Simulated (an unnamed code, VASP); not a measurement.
## BN in VASP and in the unnamed code

The input POSCAR:

```
BN
1.0
    2.5080409239      0.0000000000      0.0000000000
   -1.2467107647      2.1762310413      0.0000000000
   -0.6306650796     -1.0881155206      3.0225400000
N B
1 1
Direct
    0.6685060000      0.3323850000      0.9849990000
    0.9796430000      0.9834990000      0.0018060000
```

File INCAR.step1:

```
SYSTEM = BN
PREC = Accurate
ENCUT = 520
EDIFF = 1E-5
ISMEAR = -1
SIGMA = 0.05
LREAL = .FALSE.
LASPH = .TRUE.
NELM = 100
ALGO = Normal
ISIF = 2
LWAVE = .TRUE.
NBANDS = 11
GGA = PE
KPAR = 4
```

The input INCAR.step2:

```
SYSTEM = BN
PREC = Accurate
ENCUT = 520
EDIFF = 1E-6
ISMEAR = -1
SIGMA = 0.05
LREAL = .FALSE.
LASPH = .TRUE.
NELM = 100
ALGO = Normal
ISIF = 2
LWAVE = .FALSE.
LCHARG = .TRUE.
GGA = PE
LHFCALC = .TRUE.
HFSCREEN = 0.2079
PRECFOCK = Normal
LVHAR = .TRUE.
NBANDS = 11
ISTART = 1
KPAR = 4
```

Contents of KPOINTS:

```
Automatic mesh
0
G
  10 10 6
  0 0 0
```

Contents of input:

```
crystal:
  lattice:
    - [2.5080409239, 0.0, 0.0]
    - [-1.2467107647, 2.1762310413, 0.0]
    - [-0.6306650796, -1.0881155206, 3.02254]
  atoms:
    - { symbol: "N", position: [0.668506, 0.332385, 0.984999] }
    - { symbol: B, position: [0.979643, 0.983499, 0.001806] }
hamiltonian:
  xc: hse06
  pseudopotentials: { kind: paw }
kpoints:
  mp_grid: { grid: [10, 10, 6] }
  band_path:
    path:
      - [[0.0, 0.0, 0.0], [0.5, -0.5, 0.0], [0.5, -0.5, -0.5], [0.0, 0.0, -0.5], [0.0, 0.0, 0.0], [0.3772664522, 0.3772664522, -0.3772664522], [0.7093019284, -0.2906980716, -0.2093019284], [0.5, -0.5, 0.0]]
      - [[0.5, -0.5, -0.5], [0.6227335478, -0.3772664522, -0.6227335478]]
      - [[0.3772664522, 0.3772664522, -0.3772664522], [0.2906980716, 0.2906980716, -0.7906980716], [0.0, 0.0, -0.5]]
      - [[0.5, 0.0, -0.5], [0.0, 0.0, 0.0]]
    npoints: 4
scf:
  occupations: { method: fermi_dirac, width: 0.05 }
  n_extra_bands: 6
output:
  forces: true
  stress: true
  eigenvalues: true
  fatbands: false
```

Alike in both runs: functional HSE06; k mesh 10 × 10 × 6; occupations fermi-dirac, width 0.05 eV; no spin polarisation.

|  | VASP | unnamed code |
| --- | --- | --- |
| version | VASP 6.6.1 | unnamed code |
| potentials or method | VASP PAW PBE potentials, release 64 (N, B) | unnamed-code PAW |
| plane-wave cutoff (eV) | 520 | 420 |
| valence electrons in the cell | 8 | 8 |
| task | single point | band structure |

The unnamed code gave:

```
gap on the k mesh at the Fermi level (eV)                     : 4.01
least direct gap on the mesh (eV)                             : 6.00
pressure (GPa)                                                : -0.6
traceless stress, the component that is largest in VASP (GPa) : -9.82
rms of the force components (eV/Å)                            : 1.623
```

Task: What did VASP give for the same quantities?

Result: gap on the k mesh at the Fermi level (eV): 4.00; least direct gap on the mesh (eV): 5.99; pressure (GPa): -0.4; traceless stress, the component that is largest in VASP (GPa): -9.65; rms of the force components (eV/Å): 1.622.

Atom by atom the forces differ by 0.002 eV/Å (rms over components). With one functional, cell and mesh, what is left measures potentials, basis and numerics.

Noted on the unnamed code's run: the k mesh misses the band edges, so the gap on the mesh is wider than the one along the path.

How long it took:

|  | VASP | unnamed code |
| --- | --- | --- |
| wall time | not given | 98 s |
| run on | 4 cores (one MPI rank each) | 2 threads |
| processor | Intel Xeon Platinum 8488C (Sapphire Rapids) | AMD EPYC 7R13 (Zen 3) |
| GPUs | none | 1 NVIDIA H100 GPU |
| launch command | `mpirun -np 4 vasp_std > vasp.out` | not recorded |

Each run was timed once on a shared host, so it is rough. A time includes anything else that the run computed. The unnamed code was a development build.
